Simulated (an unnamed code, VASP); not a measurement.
**Two plane-wave programs on Cu2O**

```xyz
6
Lattice="4.1648 0.0000 0.0000 0.0000 4.1648 0.0000 0.0000 0.0000 4.1648" Properties=species:S:1:pos:R:3 pbc="T T T"
Cu    1.0412    1.0412    3.1236
Cu    3.1236    1.0412    1.0412
Cu    1.0412    3.1236    1.0412
Cu    3.1236    3.1236    3.1236
O     2.0824    2.0824    2.0824
O     0.0000    0.0000    0.0000
```

Alike in both runs: functional LDA; k mesh 8 × 8 × 8; occupations gaussian, width 0.02 eV; no spin polarisation.

The unnamed code relaxed the structure, and its values are those at the end. VASP's run is a single point on that final structure, the one shown.

|  | VASP | unnamed code |
| --- | --- | --- |
| version | VASP 6.6.1 | unnamed code |
| potentials or method | VASP PAW LDA potentials, release 64 (Cu, O) | scalar-relativistic, plane waves, PAW |
| plane-wave cutoff (eV) | 600 | 420 |
| valence electrons in the cell | 56 | 88 |

The unnamed code gave:

- gap on the k mesh at the Fermi level (eV): 0.71
- least direct gap on the mesh (eV): 0.71
- pressure (GPa): 0.0

What did VASP give for the same quantities?

gap on the k mesh at the Fermi level (eV): 0.72; least direct gap on the mesh (eV): 0.72; pressure (GPa): 1.4.

The unnamed code warns that its potentials were made for another functional, while VASP's fit it. LDA's correlation is that of Perdew and Zunger in VASP and of Perdew and Wang (1992) in the unnamed code. VASP's potentials hold 56 valence electrons a cell and the unnamed code's 88, so a difference there can come from the potentials and not from the codes.

How long it took:

- unnamed code: 11 s of wall time on 4 threads of an Intel Xeon 6975P-C (Granite Rapids), started by `dft run input.yaml --threads 4 --pin off --max-ram 12288MiB --backend cpu --events-out ev --progress --plain --runs-dir out`.

Each run was timed once on a host shared with other jobs, which can slow it. The unnamed code's time covers its whole relaxation, of 8 steps. The unnamed code was a development build. These times show the scale of the cost.
